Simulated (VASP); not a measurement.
# NiRu in VASP: settings compared, part 2 of 2

VASP 6.6.1.

**3. Single point, PBE+D3(BJ)**

INCAR reads:

```
ALGO = Normal
EDIFF = 1E-6
ENCUT = 600
GGA = PE
GGA_COMPAT = False
ISIF = 2
ISMEAR = -1
IVDW = 12
LASPH = True
LCHARG = False
LREAL = False
LWAVE = False
NBANDS = 32
NELM = 120
PREC = Accurate
SIGMA = 0.0774
```

KPOINTS reads:

```
k-points
0
Gamma
  6 6 4
```

POSCAR reads:

```
NiRu
1.0
    3.7831940000      0.0000000000      0.0000000000
   -1.8915970000      3.2763430000      0.0000000000
    0.0000000000      0.0000000000      4.7311290000
Ru Ni
2 2
Direct
    0.3333000000      0.6667000000      0.2500000000
    0.6666000000      0.3333000000      0.7500000000
    0.0000000000      0.0000000000      0.0000000000
    0.0000000000      0.0000000000      0.5000000000
```

Potentials or basis: VASP PAW PBE potentials, release 64 (Ru_pv, Ni).

The run is started by

```bash
cat potpaw_PBE.64/Ru_pv/POTCAR potpaw_PBE.64/Ni/POTCAR > POTCAR
mpirun -np 1 vasp_std > vasp.out
```

OUTCAR:

```text
EDIFF = 1E-6
   ENCUT = 600
   GGA = PE
   ISIF = 2
   ISMEAR = -1
   IVDW = 12
   LASPH = True
   LREAL = False
   NELM = 120
   PREC = Accurate
 IVDW          = 12

 ion  position               nearest neighbor table
   1  0.333  0.667  0.250-   3 2.48   4 2.48   3 2.48   4 2.48   3 2.48   4 2.48   2 3.22   2 3.22
                             2 3.22   2 3.22   2 3.22   2 3.22
   2  0.667  0.333  0.750-   3 2.48   4 2.48   3 2.48   4 2.48   3 2.48   4 2.48   1 3.22   1 3.22
                             1 3.22   1 3.22   1 3.22   1 3.22
   3  0.000  0.000  0.000-   4 2.37   4 2.37   2 2.48   1 2.48   1 2.48   2 2.48   2 2.48   1 2.48

   4  0.000  0.000  0.500-   3 2.37   3 2.37   2 2.48   1 2.48   1 2.48   2 2.48   2 2.48   1 2.48

  LATTYP: Found a hexagonal cell.
 ALAT       =     3.7831940000
 C/A-ratio  =     1.2505647345

  Lattice vectors:

 A1 = (   3.7831940000,   0.0000000000,   0.0000000000)
 A2 = (  -1.8915970000,   3.2763430000,   0.0000000000)
 A3 = (   0.0000000000,   0.0000000000,   4.7311290000)

Analysis of symmetry for initial positions (statically):
=====================================================================
 Subroutine PRICEL returns:
 Original cell was already a primitive cell.

 Routine SETGRP: Setting up the symmetry group for a
 hexagonal supercell.

 Subroutine GETGRP returns: Found  4 space group operations
 (whereof  2 operations were pure point group operations)
 out of a pool of 24 trial point group operations.

The static configuration has the point symmetry C_2 .
 The point group associated with its full space group is C_2v.

Analysis of symmetry for dynamics (positions and initial velocities):
=====================================================================
 Subroutine PRICEL returns:
 Original cell was already a primitive cell.

 Routine SETGRP: Setting up the symmetry group for a
 hexagonal supercell.

 Subroutine GETGRP returns: Found  4 space group operations
 (whereof  2 operations were pure point group operations)
 out of a pool of 24 trial point group operations.

The dynamic configuration has the point symmetry C_2 .
 The point group associated with its full space group is C_2v.

 Subroutine INISYM returns: Found  4 space group operations
 (whereof  2 operations are pure point group operations),
 and found     1 'primitive' translations

----------------------------------------------------------------------------------------

                                     Primitive cell

  volume of cell :      58.6425

  direct lattice vectors                    reciprocal lattice vectors
     3.783194000  0.000000000  0.000000000     0.264326915  0.152609174  0.000000000
    -1.891597000  3.276343000  0.000000000     0.000000000  0.305218349  0.000000000
     0.000000000  0.000000000  4.731129000     0.000000000  0.000000000  0.211366040

  length of vectors
     3.783194000  3.783194770  4.731129000     0.305218411  0.305218349  0.211366040

  position of ions in fractional coordinates (direct lattice)
     0.333300000  0.666700000  0.250000000
     0.666600000  0.333300000  0.750000000
     0.000000000  0.000000000  0.000000000
     0.000000000  0.000000000  0.500000000

  ion indices of the primitive-cell ions
   primitive index   ion index
                 1           1
                 2           2
                 3           3
                 4           4
[... 26 lines left out ...]

 Following reciprocal coordinates:
            Coordinates               Weight
  0.000000  0.000000  0.000000      1.000000
  0.166667  0.000000  0.000000      4.000000
  0.000000  0.166667  0.000000      2.000000
  0.333333  0.000000  0.000000      4.000000
  0.000000  0.333333  0.000000      2.000000
  0.500000  0.000000  0.000000      2.000000
[... 16 lines left out ...]
  0.333333  0.166667  0.250000      8.000000
 -0.166667  0.500000  0.250000      8.000000
 [... further k-points ...]
   k-points           NKPTS =     39   k-points in BZ     NKDIM =     39   number of bands    NBANDS=     32
   number of dos      NEDOS =    301   number of ions     NIONS =      4
   total plane-waves  NPLWV =  36000
   dimension x,y,z NGX =    30 NGY =   30 NGZ =   40
   dimension x,y,z NGXF=    60 NGYF=   60 NGZF=   80
   ions per type =               2   2
   NGX,Y,Z   is equivalent  to a cutoff of  13.18, 13.18, 14.06 a.u.
   NGXF,Y,Z  is equivalent  to a cutoff of  26.37, 26.37, 28.11 a.u.
 SYSTEM =  unknown system
   PREC   = accura    normal or accurate (medium, high low for compatibility)
   ISTART =      0    job   : 0-new  1-cont  2-samecut
   ICHARG =      2    charge: 1-file 2-atom 10-const
   ISPIN  =      1    spin polarized calculation?
   LNONCOLLINEAR =      F non collinear calculations
   LSORBIT =      F    spin-orbit coupling
   LASPH  =      T    aspherical Exc in radial PAW
   ENCUT  =  600.0 eV  44.10 Ry    6.64 a.u.   7.56  7.56  9.45*2*pi/ulx,y,z
   NELM   =    120;   NELMIN=  2; NELMDL= -5     # of ELM steps
   EDIFF  = 0.1E-05   stopping-criterion for ELM
   LREAL  =      F    real-space projection
   EDIFFG = 0.1E-04   stopping-criterion for IOM
   NSW    =      0    number of steps for IOM
   IBRION =     -1    ionic relax: 0-MD 1-quasi-New 2-CG
   NFREE  =      0    steps in history (QN), initial steepest desc. (CG)
   ISIF   =      2    stress and relaxation
   ISYM   =      2    0-nonsym 1-usesym 2-fastsym
   POTIM  = 0.5000    time-step for ionic-motion
   TEBEG  =    0.0;   TEEND  =   0.0 temperature during run
   PSTRESS=    0.0 pullay stress
   NELECT =      48.0000    total number of electrons
   NUPDOWN=      -1.0000    fix difference up-down
   EMIN   =  10.00;   EMAX   =-10.00  energy-range for DOS
   EFERMI =   0.00;   METHOD = LEGACY
   ISMEAR =    -1;   SIGMA  =   0.08  broadening in eV -4-tet -1-fermi 0-gaus
   EFERMI_NEDOS =   21; number of points for ismear=-14 and -15
   IALGO  =     38    algorithm
   IMIX   =      4    mixing-type and parameters
     AMIX     =   0.40;   BMIX     =  1.00
     AMIX_MAG =   1.60;   BMIX_MAG =  1.00
  volume/ion in A,a.u.               =      14.66        98.93
  Fermi-wavevector in a.u.,A,eV,Ry     =   1.531385  2.893898 31.907557  2.345139
  Thomas-Fermi vector in A             =   2.638737
   LORBIT       =      0    0 simple, 1 ext, 2 COOP (PROOUT), +10 PAW based schemes
   GGA     = PE    functional components
   LHFCALC =     F    Hartree Fock is set to
   AEXX    =    0.0000 exact exchange contribution
   IVDW    =    12    specifies the selected vdW correction
   LEPSILON=     F    determine dielectric tensor
   LRPA    =     F    only Hartree local field effects (RPA)
 non-spin polarized calculation
  energy-cutoff  :      600.00
  volume of cell :       58.64
 maximum number of plane-waves:      1981
   NGX = 15   NGY = 15   NGZ = 19

 number of electron      48.0000002 magnetization

 Free energy of the ion-electron system (eV)
  ---------------------------------------------------
  ext. energy  EPLUGINS =         0.00000000
  ---------------------------------------------------
  free energy    TOTEN  =       -26.01215388 eV

  energy without entropy =      -25.82252924  energy(sigma->0) =      -25.91734156

 E-fermi :   8.5415     XC(G=0): -12.5293

 val. band max:        8.5170175577   @ k =   0.0000   0.0000   0.0000
 cond. band min:       8.5876286599   @ k =   0.3333   0.0000   0.2500
 fundamental gap:      0.0706111022
 Fermi energy:         8.5415229745

 k-point     1 :       0.0000    0.0000    0.0000
  band No.  band energies     occupation
      1     -33.9817      2.00000
      2     -33.9816      2.00000
      3     -33.9380      2.00000
      4     -33.9380      2.00000
      5     -33.8332      2.00000
      6     -33.7067      2.00000
[... 829 lines left out ...]
     31      13.7589      0.00000
     32      16.6067      0.00000

 [... further k-points ...]

------------------------ aborting loop because EDIFF is reached ----------------------------------------

 Edisp (eV)   -1.81805

 E8    (eV) :    -0.8122

  FORCE on cell =-STRESS in cart. coord.  units (eV):
  Direction    XX          YY          ZZ          XY          YZ          ZX
  --------------------------------------------------------------------------------------
  -------------------------------------------------------------------------------------
  Total      -4.02194    -4.02688    -5.52897     0.00000     0.00000     0.00000
  in kB    -109.88380  -110.01857  -151.05743     0.00000     0.00000     0.00000
  external pressure =     -123.65 kB  Pullay stress =        0.00 kB

 VOLUME and BASIS-vectors are now :
 -----------------------------------------------------------------------------
  energy-cutoff  :      600.00
  volume of cell :       58.64
      direct lattice vectors                 reciprocal lattice vectors
     3.783194000  0.000000000  0.000000000     0.264326915  0.152609174  0.000000000
    -1.891597000  3.276343000  0.000000000     0.000000000  0.305218349  0.000000000
     0.000000000  0.000000000  4.731129000     0.000000000  0.000000000  0.211366040

 POSITION                                       TOTAL-FORCE (eV/Angst)
 -----------------------------------------------------------------------------------
     -0.00019      2.18434      1.18278         0.001514     -0.000790      0.000000
      1.89141      1.09201      3.54835         0.001514      0.000790     -0.000000
      0.00000      0.00000      0.00000        -0.001514      0.000000      0.000000
      0.00000      0.00000      2.36556        -0.001514      0.000000      0.000000
 -----------------------------------------------------------------------------------
    total drift:                                0.000010      0.000000      0.000000

  FREE ENERGIE OF THE ION-ELECTRON SYSTEM (eV)
  ---------------------------------------------------
  free  energy   TOTEN  =       -27.8302002986 eV

  energy  without entropy=      -27.6405756552  energy(sigma->0) =      -27.73538798
```

OSZICAR:

```text
N       E                     dE             d eps       ncg     rms          rms(c)
DAV:   1     0.518851383833E+03    0.51885E+03   -0.27286E+04  2560   0.207E+03
DAV:   2    -0.510989318081E+00   -0.51936E+03   -0.49489E+03  2648   0.500E+02
DAV:   3    -0.291093500499E+02   -0.28598E+02   -0.26058E+02  2760   0.135E+02
DAV:   4    -0.297143171143E+02   -0.60497E+00   -0.60152E+00  2880   0.199E+01
DAV:   5    -0.297421254266E+02   -0.27808E-01   -0.27805E-01  3632   0.372E+00    0.219E+01
DAV:   6    -0.429120906091E+02   -0.13170E+02   -0.71443E+01  2816   0.161E+02    0.405E+01
DAV:   7    -0.265289484777E+02    0.16383E+02   -0.22681E+01  3112   0.741E+01    0.869E+00
DAV:   8    -0.269075449192E+02   -0.37860E+00   -0.55404E+00  3552   0.404E+01    0.119E+01
DAV:   9    -0.261479408561E+02    0.75960E+00   -0.72250E-01  3648   0.146E+01    0.490E+00
DAV:  10    -0.260393513269E+02    0.10859E+00   -0.51905E-01  3656   0.122E+01    0.203E+00
DAV:  11    -0.260184589573E+02    0.20892E-01   -0.49556E-02  3472   0.291E+00    0.946E-01
DAV:  12    -0.260134066408E+02    0.50523E-02   -0.34138E-03  3712   0.947E-01    0.451E-01
DAV:  13    -0.260121831922E+02    0.12234E-02   -0.16316E-03  3776   0.688E-01    0.975E-02
DAV:  14    -0.260121661777E+02    0.17015E-04   -0.15842E-04  2976   0.923E-02    0.463E-02
DAV:  15    -0.260121545604E+02    0.11617E-04   -0.11600E-05  3552   0.614E-02    0.139E-02
DAV:  16    -0.260121538802E+02    0.68018E-06   -0.32592E-06  2288   0.141E-02
   1 F= -.27830200E+02 E0= -.27735388E+02  d E =-.189625E+00
```

stdout:

```text
POSCAR found type information on POSCAR RuNi
 POSCAR found :  2 types and       4 ions
 scaLAPACK will be used
 LDA part: xc-table for (Slater+PW92), standard interpolation
 POSCAR, INCAR and KPOINTS ok, starting setup
 FFT: planning ... GRIDC
 FFT: planning ... GRID_SOFT
 FFT: planning ... GRID
 WAVECAR not read
 entering main loop
```

Run time: 95 s. Hardware: 1 thread of Intel Xeon (Emerald Rapids), shared host; peak memory 0.24 GiB.

What came out:

```
Free energy                : -27.8302 eV
Pressure                   : -12.4 GPa
Band gap on the k mesh     : zero (bands 24 and 25 overlap by 0.51 eV)
Dispersion energy per atom : -0.455 eV
```

Caveat: three body term missing; the cell stands under tension.

**4. Single point, PBE**

INCAR reads:

```
SYSTEM = NiRu
  PREC = Accurate
  ENCUT = 600
  EDIFF = 1E-6
  ISMEAR = -1
  SIGMA = 0.0774
  LREAL = .FALSE.
  LASPH = .TRUE.
  NELM = 120
  ALGO = Normal
  ISIF = 2
  LWAVE = .FALSE.
  LCHARG = .TRUE.
  GGA = PE
  LELF = .TRUE.
  LVHAR = .TRUE.
  NBANDS = 32
  ISYM = 0
  GGA_COMPAT = .FALSE.
```

KPOINTS reads:

```
Automatic mesh
0
G
  6 6 4
  0 0 0
```

POSCAR is that of step 3.

Potentials or basis: VASP PAW PBE potentials, release 64 (Ru_pv, Ni).

The run is started by

```bash
cat potpaw_PBE.64/Ru_pv/POTCAR potpaw_PBE.64/Ni/POTCAR > POTCAR
mpirun -np 1 vasp_std > vasp.out
```

OUTCAR:

```text
SYSTEM = NiRu
   PREC = Accurate
   ENCUT = 600
   EDIFF = 1E-6
   ISMEAR = -1
   LREAL = .FALSE.
   LASPH = .TRUE.
   NELM = 120
   ISIF = 2
   GGA = PE
   ISYM = 0

 ion  position               nearest neighbor table
   1  0.333  0.667  0.250-   3 2.48   4 2.48   3 2.48   4 2.48   3 2.48   4 2.48   2 3.22   2 3.22
                             2 3.22   2 3.22   2 3.22   2 3.22
   2  0.667  0.333  0.750-   3 2.48   4 2.48   3 2.48   4 2.48   3 2.48   4 2.48   1 3.22   1 3.22
                             1 3.22   1 3.22   1 3.22   1 3.22
   3  0.000  0.000  0.000-   4 2.37   4 2.37   2 2.48   1 2.48   1 2.48   2 2.48   2 2.48   1 2.48

   4  0.000  0.000  0.500-   3 2.37   3 2.37   2 2.48   1 2.48   1 2.48   2 2.48   2 2.48   1 2.48

IMPORTANT INFORMATION: All symmetrisations will be switched off!
NOSYMM: (Re-)initialisation of all symmetry stuff for point group C_1.

----------------------------------------------------------------------------------------

                                     Primitive cell

  volume of cell :      58.6425

  direct lattice vectors                    reciprocal lattice vectors
     3.783194000  0.000000000  0.000000000     0.264326915  0.152609174  0.000000000
    -1.891597000  3.276343000  0.000000000     0.000000000  0.305218349  0.000000000
     0.000000000  0.000000000  4.731129000     0.000000000  0.000000000  0.211366040
[... 134 lines left out ...]

 E-fermi :   8.5414     XC(G=0): -12.5293

 val. band max:        8.5169495993   @ k =   0.0000   0.0000   0.0000
 cond. band min:       8.5875426801   @ k =  -0.3333   0.3333   0.2500
 fundamental gap:      0.0705930808
 Fermi energy:         8.5414257890

 k-point     1 :       0.0000    0.0000    0.0000
  band No.  band energies     occupation
      1     -33.9817      2.00000
      2     -33.9816      2.00000
      3     -33.9380      2.00000
      4     -33.9380      2.00000
      5     -33.8332      2.00000
      6     -33.7067      2.00000
[... 829 lines left out ...]
     31      16.2861      0.00000
     32      18.3740      0.00000

 [... further k-points ...]
[... 5 lines left out ...]
  --------------------------------------------------------------------------------------
  -------------------------------------------------------------------------------------
  Total       -2.2049962     -2.2099604     -3.7579925     -0.0000214     -0.0000022      0.0000012
  in kB      -60.2428702    -60.3784982   -102.6724043     -0.0005835     -0.0000611      0.0000339
  external PRESSURE =     -74.4312576 kB  Pullay stress =       0.0000000 kB

 VOLUME and BASIS-vectors are now :
 -----------------------------------------------------------------------------
  energy-cutoff  :      600.00
  volume of cell :       58.64
      direct lattice vectors                 reciprocal lattice vectors
     3.783194000  0.000000000  0.000000000     0.264326915  0.152609174  0.000000000
    -1.891597000  3.276343000  0.000000000     0.000000000  0.305218349  0.000000000
     0.000000000  0.000000000  4.731129000     0.000000000  0.000000000  0.211366040

 POSITION                                       TOTAL-FORCE (eV/Angst)
 -----------------------------------------------------------------------------------
     -0.00019      2.18434      1.18278         0.001532     -0.000795      0.000099
      1.89141      1.09201      3.54835         0.001528      0.000795     -0.000095
      0.00000      0.00000      0.00000        -0.001530     -0.000000      0.000003
      0.00000      0.00000      2.36556        -0.001530      0.000000     -0.000007
 -----------------------------------------------------------------------------------
    total drift:                                0.000007      0.000000      0.000014

  FREE ENERGIE OF THE ION-ELECTRON SYSTEM (eV)
  ---------------------------------------------------
  free  energy   TOTEN  =       -26.0121540565 eV

  energy  without entropy=      -25.8225270886  energy(sigma->0) =      -25.91734057
```

Wall time 3.8 min (1 thread of Intel Xeon (Emerald Rapids), shared host); peak memory 0.29 GiB.

What came out:

```yaml
Free_energy: -26.0122 eV
Pressure: -7.4 GPa
Band_gap_on_the_k_mesh: zero (bands 24 and 25 overlap by 0.51 eV)
```

Stress tensor (GPa, compression positive):
```
 -6.02   0.00   0.00
  0.00  -6.04   0.00
  0.00   0.00 -10.27
```

Levels at points of the mesh, in eV from the Fermi level:
| k point | band 20 | band 21 | band 22 | band 23 | band 24 | band 25 | band 26 | band 27 | band 28 | band 29 |
| --- | --- | --- | --- | --- | --- | --- | --- | --- | --- | --- |
| (0.00, 0.00, 0.00) | -1.19 | -0.53 | -0.52 | -0.02 | 0.41 | 0.41 | 0.68 | 0.68 | 2.36 | 3.54 |
| (0.50, 0.00, 0.00) | -1.25 | -1.18 | -1.14 | -0.23 | -0.06 | 0.19 | 0.64 | 0.96 | 1.19 | 3.40 |
| (0.00, 0.50, 0.00) | -1.25 | -1.18 | -1.14 | -0.23 | -0.06 | 0.19 | 0.64 | 0.96 | 1.19 | 3.40 |
| (0.50, 0.50, 0.00) | -1.25 | -1.18 | -1.14 | -0.23 | -0.06 | 0.19 | 0.64 | 0.96 | 1.19 | 3.40 |
| (0.00, 0.00, 0.50) | -0.58 | -0.58 | -0.58 | -0.34 | -0.34 | 0.89 | 0.89 | 0.89 | 0.89 | 9.81 |
| (0.50, 0.00, 0.50) | -1.18 | -1.00 | -1.00 | -0.24 | -0.24 | 0.08 | 0.08 | 0.40 | 0.40 | 3.15 |
| (0.00, 0.50, 0.50) | -1.18 | -1.00 | -1.00 | -0.24 | -0.24 | 0.08 | 0.08 | 0.40 | 0.40 | 3.15 |
| (0.50, 0.50, 0.50) | -1.18 | -1.00 | -1.00 | -0.24 | -0.24 | 0.08 | 0.08 | 0.40 | 0.40 | 3.15 |

Caveat: the cell stands under tension. Spin polarisation is off, so any magnetic state and its effect on volume and gap are missing.

The gap in the log of VASP goes by the Fermi energy; the results here count the filled bands.